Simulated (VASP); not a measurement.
Runs of VASP 6.6.1 on CdI. The structure is that of space group P4/mmm (No. 123), or close to it. The cells are those of the table. The cell was generated, and may not be a known phase.

| task | cell | k mesh | cutoff (eV) | gap on the mesh (eV) | pressure (GPa) | relaxed volume (Å³/atom) |
| --- | --- | --- | --- | --- | --- | --- |
| relaxation of cell and atoms | relaxed from a = 3.312, b = 3.312, c = 6.633 Å, 2 atoms | 16 × 16 × 8 | 600 | none | 0.0 | 37.33 |
| relaxation of cell and atoms | relaxed from a = 3.165, b = 3.165, c = 7.464 Å, 2 atoms | 6 × 6 × 4 | 600 | none | 0.0 | 36.00 |
| single point | a = 3.281, b = 3.281, c = 6.927 Å, 2 atoms | 16 × 16 × 8 | 520 | none | 0.0 | - |
| single point | a = 3.165, b = 3.165, c = 7.464 Å, 2 atoms | 6 × 6 × 4 | 500 | none | 1.4 | - |
| single point | a = 3.312, b = 3.312, c = 6.633 Å, 2 atoms | 6 × 6 × 4 | 520 | none | (a) | - |

Alike in all rows: level PBE; potentials or basis VASP PAW PBE potentials, release 64 (Cd, I); no spin polarisation; smearing gaussian 0.1 eV.

**Question.** Fill in the values left out.

**Answer.** (a) -0.1.

Caveats: spin-orbit coupling is left out, which moves the levels of the heavy elements; an odd number of electrons without spin polarisation forces a metal; a magnetic or distorted state may lie lower.

A k mesh can miss the band edges, and the runs leave out spin-orbit coupling on Cd, I.

A gap of «none» marks levels without a gap at the run's occupations.

Wall time of the runs with 2 atoms in the input: PBE single point (3 runs), 20 s to 2.4 min each; PBE cell relaxation (2 runs), 3.8 to 9.4 min each. They ran on one MPI rank of AMD EPYC 7R13 (Zen 3) or Intel Xeon 8481C. Launch command: `mpirun -np 1 vasp_std > vasp.out`. The times give a sense of scale, and aren't a controlled comparison. The hosts were shared with other jobs, which can slow a run.
